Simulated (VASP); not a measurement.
Input of a VASP 6.6.1 run:

File INCAR:

```
ALGO     = Normal         # electronic algorithm
EDIFF    = 1E-6           # SCF threshold, eV
ENCUT    = 500            # plane-wave cutoff, eV
GGA_COMPAT= F            
ISIF     = 2              # what is computed and relaxed
ISMEAR   = 0              # smearing method
LASPH    = T              # aspherical terms in the spheres
LCHARG   = F              # write CHGCAR
LREAL    = F              # projectors in reciprocal space
LWAVE    = F              # write WAVECAR
NBANDS   = 17             # bands
NELM     = 120            # most SCF steps
PREC     = Accurate       # precision mode
SIGMA    = 0.1            # smearing width, eV
```

The input KPOINTS:

```
k-points
0
Gamma
  12 12 6
```

POSCAR

```
Pt
1.0
    2.7421374820      0.0000000000      0.0000000000
   -1.3710687410      2.3747608320      0.0000000000
    0.0000000000      0.0000000000      4.7599710578
Pt
2
Direct
    0.6666666667      0.3333333333      0.7500000000
    0.3333333333      0.6666666667      0.2500000000
```

Potentials or basis: VASP PAW LDA potentials, release 64 (Pt).

Run with:

```bash
$ cat potpaw_LDA.64/Pt/POTCAR > POTCAR
$ mpirun -np 1 vasp_std > vasp.out
```

(1) Predict the band gap on the k mesh.

(2) Predict the pressure.

Results:

(1) zero (bands 10 and 11 overlap by 1.32 eV).

(2) -10.6 GPa.

Caveat: the cell stands under tension; spin-orbit coupling is left out, which moves the levels of the heavy elements.

The LDA single point behind this (2 atoms in its input) needed 20 s on one MPI rank of Intel Xeon 8481C. The host was shared with other jobs, which can slow a run.
